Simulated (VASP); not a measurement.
# Mn (Pm-3n) in VASP: notebook

Mn is run at these levels: PBEsol; tasks: single point, relaxation of cell and atoms.

Everything below comes from runs of VASP 6.6.1. Logs are shortened: lines on timing, memory, paths and dates and some standing lists are left out, and cuts for length are marked.

## (1) The cell of the first run

Symmetry: Pm-3n, No. 223, cubic system. Conventional cell: a = 4.366 Å, b = 4.366 Å, c = 4.366 Å, α = 90.00°, β = 90.00°, γ = 90.00°. Mn (site symmetry m-3) has 12 Mn at 2.44 Å within 3.2 Å. Mn (site symmetry -4m2) has 14 Mn at 2.18 to 2.67 Å within 2.9 Å.

## (2) Single point, PBEsol

INCAR

```
SYSTEM = Mn
PREC = Accurate ; ENCUT = 520
EDIFF = 1E-7 ; ISMEAR = 0
SIGMA = 0.1 ; LREAL = .False.
LASPH = .True. ; NELM = 80
ALGO = Fast ; ISIF = 2
LWAVE = .False. ; LCHARG = .False.
GGA = PS ; NBANDS = 62
```

KPOINTS

```
regular mesh
0
Gamma
  8 8 8
  0 0 0
```

POSCAR

```
Mn
1.0
    4.3655044313      0.0000000000      0.0000000000
    0.0000000000      4.3655044313      0.0000000000
    0.0000000000      0.0000000000      4.3655044313
Mn
8
Direct
    0.5000000000      0.5000000000      0.5000000000
    0.0000000000      0.0000000000      0.0000000000
    0.2500000000      0.0000000000      0.5000000000
    0.5000000000      0.2500000000      0.0000000000
    0.5000000000      0.7500000000      0.0000000000
    0.7500000000      0.0000000000      0.5000000000
    0.0000000000      0.5000000000      0.7500000000
    0.0000000000      0.5000000000      0.2500000000
```

Potentials or basis: VASP PAW PBE potentials, release 64 (Mn_pv).

Launch:

```bash
> cat potpaw_PBE.64/Mn_pv/POTCAR > POTCAR
> mpirun -np 1 vasp_std > vasp.out
```

OUTCAR:

```text
SYSTEM = Mn
   PREC = Accurate
   ENCUT = 520
   EDIFF = 1E-7
   ISMEAR = 0
   LREAL = .False.
   LASPH = .True.
   NELM = 80
   ISIF = 2
   GGA = PS

 ion  position               nearest neighbor table
   1  0.500  0.500  0.500-   3 2.44   4 2.44   5 2.44   6 2.44   7 2.44   8 2.44   4 2.44   5 2.44
                             3 2.44   6 2.44   7 2.44   8 2.44
   2  0.000  0.000  0.000-   3 2.44   4 2.44   5 2.44   6 2.44   7 2.44   8 2.44   3 2.44   6 2.44
                             7 2.44   8 2.44   4 2.44   5 2.44
   3  0.250  0.000  0.500-   6 2.18   6 2.18   1 2.44   2 2.44   1 2.44   2 2.44   8 2.67   5 2.67
                             4 2.67   5 2.67   4 2.67   7 2.67   8 2.67   7 2.67
   4  0.500  0.250  0.000-   5 2.18   5 2.18   1 2.44   1 2.44   2 2.44   2 2.44   8 2.67   3 2.67
                             3 2.67   6 2.67   6 2.67   7 2.67   7 2.67   8 2.67
   5  0.500  0.750  0.000-   4 2.18   4 2.18   1 2.44   1 2.44   2 2.44   2 2.44   8 2.67   3 2.67
                             3 2.67   6 2.67   6 2.67   7 2.67   7 2.67   8 2.67
   6  0.750  0.000  0.500-   3 2.18   3 2.18   1 2.44   2 2.44   1 2.44   2 2.44   8 2.67   4 2.67
                             4 2.67   5 2.67   5 2.67   7 2.67   8 2.67   7 2.67
   7  0.000  0.500  0.750-   8 2.18   8 2.18   1 2.44   2 2.44   2 2.44   1 2.44   3 2.67   4 2.67
                             5 2.67   3 2.67   6 2.67   6 2.67   4 2.67   5 2.67
   8  0.000  0.500  0.250-   7 2.18   7 2.18   1 2.44   2 2.44   2 2.44   1 2.44   3 2.67   4 2.67
                             5 2.67   3 2.67   6 2.67   6 2.67   4 2.67   5 2.67

  LATTYP: Found a simple cubic cell.
 ALAT       =     4.3655044313

  Lattice vectors:

 A1 = (   4.3655044313,   0.0000000000,   0.0000000000)
 A2 = (   0.0000000000,   4.3655044313,   0.0000000000)
 A3 = (   0.0000000000,   0.0000000000,   4.3655044313)

Analysis of symmetry for initial positions (statically):
=====================================================================
 Subroutine PRICEL returns:
 Original cell was already a primitive cell.

 Routine SETGRP: Setting up the symmetry group for a
 simple cubic supercell.

 Subroutine GETGRP returns: Found 48 space group operations
 (whereof 24 operations were pure point group operations)
 out of a pool of 48 trial point group operations.

The static configuration has the point symmetry T_h .
 The point group associated with its full space group is O_h .

Analysis of symmetry for dynamics (positions and initial velocities):
=====================================================================
 Subroutine PRICEL returns:
 Original cell was already a primitive cell.

 Routine SETGRP: Setting up the symmetry group for a
 simple cubic supercell.

 Subroutine GETGRP returns: Found 48 space group operations
 (whereof 24 operations were pure point group operations)
 out of a pool of 48 trial point group operations.

The dynamic configuration has the point symmetry T_h .
 The point group associated with its full space group is O_h .

 Subroutine INISYM returns: Found 48 space group operations
 (whereof 24 operations are pure point group operations),
 and found     1 'primitive' translations

----------------------------------------------------------------------------------------

                                     Primitive cell

  volume of cell :      83.1962

  direct lattice vectors                    reciprocal lattice vectors
     4.365504431  0.000000000  0.000000000     0.229068603  0.000000000  0.000000000
     0.000000000  4.365504431  0.000000000     0.000000000  0.229068603  0.000000000
     0.000000000  0.000000000  4.365504431     0.000000000  0.000000000  0.229068603

  length of vectors
     4.365504431  4.365504431  4.365504431     0.229068603  0.229068603  0.229068603

  position of ions in fractional coordinates (direct lattice)
     0.500000000  0.500000000  0.500000000
     0.000000000  0.000000000  0.000000000
     0.250000000  0.000000000  0.500000000
     0.500000000  0.250000000  0.000000000
     0.500000000  0.750000000  0.000000000
     0.750000000  0.000000000  0.500000000
     0.000000000  0.500000000  0.750000000
     0.000000000  0.500000000  0.250000000

  ion indices of the primitive-cell ions
   primitive index   ion index
                 1           1
                 2           2
                 3           3
                 4           4
                 5           5
                 6           6
                 7           7
                 8           8

----------------------------------------------------------------------------------------

 KPOINTS: regular mesh

Automatic generation of k-mesh.
 Grid dimensions read from file:
 generate k-points for:    8    8    8

 Generating k-lattice:

  Cartesian coordinates                     Fractional coordinates (reciprocal lattice)
     0.028633575  0.000000000  0.000000000     0.125000000  0.000000000  0.000000000
     0.000000000  0.028633575  0.000000000     0.000000000  0.125000000  0.000000000
     0.000000000  0.000000000  0.028633575     0.000000000  0.000000000  0.125000000

  Length of vectors
     0.028633575  0.028633575  0.028633575

  Shift w.r.t. Gamma in fractional coordinates (k-lattice)
     0.000000000  0.000000000  0.000000000

 Subroutine IBZKPT returns following result:
 ===========================================

 Found     35 irreducible k-points:

 Following reciprocal coordinates:
            Coordinates               Weight
  0.000000  0.000000  0.000000      1.000000
  0.125000  0.000000  0.000000      6.000000
  0.250000  0.000000  0.000000      6.000000
  0.375000  0.000000  0.000000      6.000000
  0.500000  0.000000  0.000000      3.000000
  0.125000  0.125000  0.000000     12.000000
[... 16 lines left out ...]
  0.375000  0.375000  0.125000     24.000000
  0.500000  0.375000  0.125000     24.000000
 [... further k-points ...]
   k-points           NKPTS =     35   k-points in BZ     NKDIM =     35   number of bands    NBANDS=     62
   number of dos      NEDOS =    301   number of ions     NIONS =      8
   total plane-waves  NPLWV =  32768
   dimension x,y,z NGX =    32 NGY =   32 NGZ =   32
   dimension x,y,z NGXF=    64 NGYF=   64 NGZF=   64
   ions per type =               8
   NGX,Y,Z   is equivalent  to a cutoff of  12.19, 12.19, 12.19 a.u.
   NGXF,Y,Z  is equivalent  to a cutoff of  24.37, 24.37, 24.37 a.u.
 SYSTEM =  Mn
   PREC   = accura    normal or accurate (medium, high low for compatibility)
   ISTART =      0    job   : 0-new  1-cont  2-samecut
   ICHARG =      2    charge: 1-file 2-atom 10-const
   ISPIN  =      1    spin polarized calculation?
   LNONCOLLINEAR =      F non collinear calculations
   LSORBIT =      F    spin-orbit coupling
   LASPH  =      T    aspherical Exc in radial PAW
   ENCUT  =  520.0 eV  38.22 Ry    6.18 a.u.   8.12  8.12  8.12*2*pi/ulx,y,z
   NELM   =     80;   NELMIN=  2; NELMDL= -5     # of ELM steps
   EDIFF  = 0.1E-06   stopping-criterion for ELM
   LREAL  =      F    real-space projection
   EDIFFG = 0.1E-05   stopping-criterion for IOM
   NSW    =      0    number of steps for IOM
   IBRION =     -1    ionic relax: 0-MD 1-quasi-New 2-CG
   NFREE  =      0    steps in history (QN), initial steepest desc. (CG)
   ISIF   =      2    stress and relaxation
   ISYM   =      2    0-nonsym 1-usesym 2-fastsym
   POTIM  = 0.5000    time-step for ionic-motion
   TEBEG  =    0.0;   TEEND  =   0.0 temperature during run
   PSTRESS=    0.0 pullay stress
   NELECT =     104.0000    total number of electrons
   NUPDOWN=      -1.0000    fix difference up-down
   EMIN   =  10.00;   EMAX   =-10.00  energy-range for DOS
   EFERMI =   0.00;   METHOD = LEGACY
   ISMEAR =     0;   SIGMA  =   0.10  broadening in eV -4-tet -1-fermi 0-gaus
   EFERMI_NEDOS =   21; number of points for ismear=-14 and -15
   IALGO  =     68    algorithm
   IMIX   =      4    mixing-type and parameters
     AMIX     =   0.40;   BMIX     =  1.00
     AMIX_MAG =   1.60;   BMIX_MAG =  1.00
  volume/ion in A,a.u.               =      10.40        70.18
  Fermi-wavevector in a.u.,A,eV,Ry     =   1.763538  3.332604 42.315025  3.110067
  Thomas-Fermi vector in A             =   2.831694
   LORBIT       =      0    0 simple, 1 ext, 2 COOP (PROOUT), +10 PAW based schemes
   GGA     = PS    functional components
   LHFCALC =     F    Hartree Fock is set to
   AEXX    =    0.0000 exact exchange contribution
   IVDW    =     0    specifies the selected vdW correction
   LEPSILON=     F    determine dielectric tensor
   LRPA    =     F    only Hartree local field effects (RPA)
 non-spin polarized calculation
 RMM-DIIS sequential band-by-band and
 Gauss-broadening in eV      SIGMA  =   0.10
  energy-cutoff  :      520.00
  volume of cell :       83.20
 maximum number of plane-waves:      2272
   NGX = 17   NGY = 17   NGZ = 17

 number of electron     104.0000045 magnetization

 Free energy of the ion-electron system (eV)
  ---------------------------------------------------
  ext. energy  EPLUGINS =         0.00000000
  ---------------------------------------------------
  free energy    TOTEN  =       -77.64473780 eV

  energy without entropy =      -77.56888107  energy(sigma->0) =      -77.60680944

 E-fermi :  11.0176     XC(G=0): -14.3818

 val. band max:       11.0066257454   @ k =   0.2500   0.0000   0.0000
 cond. band min:      11.0207668013   @ k =   0.3750   0.2500   0.2500
 fundamental gap:      0.0141410558
 Fermi energy:        11.0175508897

 k-point     1 :       0.0000    0.0000    0.0000
  band No.  band energies     occupation
      1     -37.8014      2.00000
      2     -37.8014      2.00000
      3     -37.6964      2.00000
      4     -37.4322      2.00000
      5     -37.4322      2.00000
      6     -37.4322      2.00000
[... 54 lines left out ...]
     61      12.3008      0.00000
     62      12.3012      0.00000

 k-point     2 :       0.1250    0.0000    0.0000
  band No.  band energies     occupation
      1     -37.8043      2.00000
      2     -37.7787      2.00000
      3     -37.6814      2.00000
      4     -37.4287      2.00000
      5     -37.4287      2.00000
      6     -37.4086      2.00000
[... 1429 lines left out ...]
      6     -37.2643      2.00000
[... 54 lines left out ...]
     61      12.1698      0.00000
     62      12.2069      0.00000

 [... further k-points ...]

------------------------ aborting loop because EDIFF is reached ----------------------------------------

  FORCE on cell =-STRESS in cart. coord.  units (eV):
  Direction    XX          YY          ZZ          XY          YZ          ZX
  --------------------------------------------------------------------------------------
  -------------------------------------------------------------------------------------
  Total        0.0485229      0.0485229      0.0485229      0.0000000      0.0000000     -0.0000000
  in kB        0.9344453      0.9344453      0.9344453      0.0000000      0.0000000     -0.0000000
  external PRESSURE =       0.9344453 kB  Pullay stress =       0.0000000 kB

 VOLUME and BASIS-vectors are now :
 -----------------------------------------------------------------------------
  energy-cutoff  :      520.00
  volume of cell :       83.20
      direct lattice vectors                 reciprocal lattice vectors
     4.365504431  0.000000000  0.000000000     0.229068603  0.000000000  0.000000000
     0.000000000  4.365504431  0.000000000     0.000000000  0.229068603  0.000000000
     0.000000000  0.000000000  4.365504431     0.000000000  0.000000000  0.229068603

 POSITION                                       TOTAL-FORCE (eV/Angst)
 -----------------------------------------------------------------------------------
      2.18275      2.18275      2.18275        -0.000000      0.000000      0.000000
      0.00000      0.00000      0.00000        -0.000000      0.000000      0.000000
      1.09138      0.00000      2.18275        -0.000000     -0.000000     -0.000000
      2.18275      1.09138      0.00000         0.000000      0.000000      0.000000
      2.18275      3.27413      0.00000        -0.000000      0.000000     -0.000000
      3.27413      0.00000      2.18275         0.000000     -0.000000      0.000000
      0.00000      2.18275      3.27413        -0.000000     -0.000000      0.000000
      0.00000      2.18275      1.09138        -0.000000      0.000000      0.000000
 -----------------------------------------------------------------------------------
    total drift:                                0.000000     -0.000000      0.000000

  FREE ENERGIE OF THE ION-ELECTRON SYSTEM (eV)
  ---------------------------------------------------
  free  energy   TOTEN  =       -77.6447377988 eV

  energy  without entropy=      -77.5688810717  energy(sigma->0) =      -77.60680944
```

Run time: 3.9 min. Hardware: 1 thread of AMD EPYC 7R13 (Zen 3), shared host; peak memory 0.22 GiB.

What came out:

* Free energy: -77.6447 eV
* Pressure: 0.1 GPa
* Band gap on the k mesh: zero (bands 52 and 53 overlap by 0.47 eV)

Caveat: the PAW data sets were made with another functional, which shifts forces and pressure a little; the run has no spin polarisation. Spin polarisation is off, so any magnetic state and its effect on volume and gap are missing.

## (3) Relaxation of cell and atoms, PBEsol

INCAR

```
PREC = Accurate
ENCUT = 600
EDIFF = 1E-6
ISMEAR = 0
SIGMA = 0.1
LREAL = False
LASPH = True
NELM = 60
ALGO = Fast
ISIF = 3
LWAVE = False
LCHARG = False
GGA = PS
IBRION = 2
NSW = 100
EDIFFG = -0.01
```

KPOINTS

```
Automatic mesh
0
Gamma
  8 8 8
```

Edit POSCAR of step 2 so:

```diff
@@ -2,5 +2,5 @@
 1.0
-    4.3655044313      0.0000000000      0.0000000000
-    0.0000000000      4.3655044313      0.0000000000
-    0.0000000000      0.0000000000      4.3655044313
+    4.3673267978      0.0000000000      0.0000000000
+    0.0000000000      4.3673267978      0.0000000000
+    0.0000000000      0.0000000000      4.3673267978
 Mn
```

Potentials or basis: VASP PAW PBE potentials, release 64 (Mn_pv).

Launch:

```bash
> cat potpaw_PBE.64/Mn_pv/POTCAR > POTCAR
> mpirun -np 1 vasp_std > vasp.out
```

It took 8.9 min on 1 thread of AMD EPYC 7R13 (Zen 3), shared host; peak memory 0.28 GiB.

It converged, with:

```yaml
Free_energy: -77.6443 eV
Relaxed_volume: 10.40 Å³/atom
Relaxed_cell: a = 4.366 Å, b = 4.366 Å, c = 4.366 Å, α = 90.00°, β = 90.00°, γ = 90.00°
Space_group_after_relaxing_to_0.1_Å: Pm-3n (No. 223)
Energy_gained_by_relaxing: 0.0 meV/atom
Ionic_steps: 3
Pressure_after_relaxing: 0.0 GPa
Band_gap_on_the_k_mesh: zero (bands 52 and 53 overlap by 0.47 eV)
```

The path:
```
step  energy change (eV)  largest force (eV/Å)  pressure (GPa)  volume (Å³)
   1              0.0000                0.0000           -0.37        83.30
   2              0.0003                0.0000            0.77        83.01
   3             -0.0001                0.0000           -0.03        83.20
```

Final structure:
```
CELL_PARAMETERS angstrom
4.36554 0.00000 0.00000
0.00000 4.36554 0.00000
0.00000 0.00000 4.36554
ATOMIC_POSITIONS crystal
Mn 0.50000 0.50000 0.50000
Mn 0.00000 0.00000 0.00000
Mn 0.25000 0.00000 0.50000
Mn 0.50000 0.25000 0.00000
Mn 0.50000 0.75000 0.00000
Mn 0.75000 0.00000 0.50000
Mn 0.00000 0.50000 0.75000
Mn 0.00000 0.50000 0.25000
```

Levels at points of the mesh, in eV from the Fermi level:
```csv
k point,band 50,band 51,band 52,band 53,band 54,band 55
"(0.00, 0.00, 0.00)",0.02,0.02,0.02,0.10,0.10,0.10
"(0.50, 0.00, 0.00)",-0.44,-0.42,-0.42,-0.18,-0.18,0.30
"(0.50, 0.50, 0.00)",-0.71,-0.54,-0.10,0.22,0.38,0.41
"(0.50, 0.50, 0.50)",-0.08,-0.08,-0.08,-0.08,-0.08,0.97
```

Caveat: the PAW data sets were made with another functional, which shifts forces and pressure a little; the run has no spin polarisation.
